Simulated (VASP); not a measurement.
Wanted: the native input for a VASP 6.6.1 run.

| Item | Value |
| --- | --- |
| Task | single point |
| Functional | PBE |
| Potentials or basis | VASP PAW PBE potentials, release 64 (Cu) |
| Cutoff | 600 eV |
| k mesh | 20 × 20 × 20 |
| Occupations | fermi-dirac, width 0.15 eV |
| Spin | no spin polarisation |
| Dipole correction | no |
| Further INCAR settings | ALGO = Normal; EDIFF = 1e-06; NBANDS = 12 |

The structure of Cu lies in POSCAR:

```
Cu
1.0
    0.0000000000      1.8151666471      1.8151666471
    1.8151666471      0.0000000000      1.8151666471
    1.8151666471      1.8151666471      0.0000000000
Cu
1
Direct
    0.0000000000      0.0000000000      0.0000000000
```

These files were run (other wordings do the same):

INCAR

```
PREC     = Accurate       # precision mode
ENCUT    = 600            # plane-wave cutoff, eV
EDIFF    = 1E-6           # SCF threshold, eV
ISMEAR   = -1             # smearing method
SIGMA    = 0.15           # smearing width, eV
LREAL    = False          # projectors in reciprocal space
LASPH    = True           # aspherical terms in the spheres
NELM     = 120            # most SCF steps
ALGO     = Normal         # electronic algorithm
ISIF     = 2              # what is computed and relaxed
LWAVE    = False          # write WAVECAR
LCHARG   = True           # write CHGCAR
GGA      = PE             # functional
LELF     = True           # ELF
LVHAR    = True         
NBANDS   = 12             # bands
GGA_COMPAT= False
```

KPOINTS

```
Automatic mesh
0
Gamma
  20 20 20
```

Potentials or basis: VASP PAW PBE potentials, release 64 (Cu).

Launch:

```bash
$ cat potpaw_PBE.64/Cu/POTCAR > POTCAR
$ mpirun -np 1 vasp_std > vasp.out
```

Results of the run:

```json
{
  "Pressure": "0.6 GPa",
  "Band gap on the k mesh": "zero (an odd number of electrons rules out a gap without spin polarisation)"
}
```

Run time: 64 s on 1 thread of Intel Xeon 8481C, on a shared host, peak memory 0.17 GiB.
